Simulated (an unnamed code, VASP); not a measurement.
## AlAs in VASP and in the unnamed code

```xyz
2
Lattice="4.0383 0.0000 0.0000 -2.0192 3.4973 0.0000 0.0000 0.0000 28.0000" Properties=species:S:1:pos:R:3 pbc="T T T"
Al    0.0000    2.3315   14.2298
As    2.0192    1.1658   13.7702
```

Alike in both runs: functional PBE; dispersion D3(BJ); k mesh 9 × 9 × 1; occupations gaussian, width 0.02 eV; no spin polarisation.

The unnamed code relaxed the structure, and its values are those at the end. VASP's run is a single point on that final structure, the one shown.

|  | VASP | unnamed code |
| --- | --- | --- |
| version | VASP 6.6.1 | unnamed code |
| potentials or method | VASP PAW PBE potentials, release 64 (Al, As) | scalar-relativistic, plane waves, PAW |
| plane-wave cutoff (eV) | 400 | 420 |
| valence electrons in the cell | 8 | 18 |

|  | VASP | unnamed code | unnamed code less VASP |
| --- | --- | --- | --- |
| gap on the k mesh at the Fermi level (eV) | 1.80 | 1.81 | +0.003 |
| least direct gap on the mesh (eV) | 2.15 | 2.16 | +0.012 |

VASP's potentials hold 8 valence electrons a cell and the unnamed code's 18, so a difference there can come from the potentials and not from the codes.

How long it took:

- unnamed code: 37 s of wall time on 1 thread of an Arm Neoverse V2, started by `dft run input.yaml --threads 1 --pin off --max-ram 3072MiB --backend cpu --events-out ev --progress --plain --runs-dir out`.

Each run was timed once on a shared host, so it is rough. The unnamed code's time covers its whole relaxation, of 5 steps. The unnamed code was a development build.
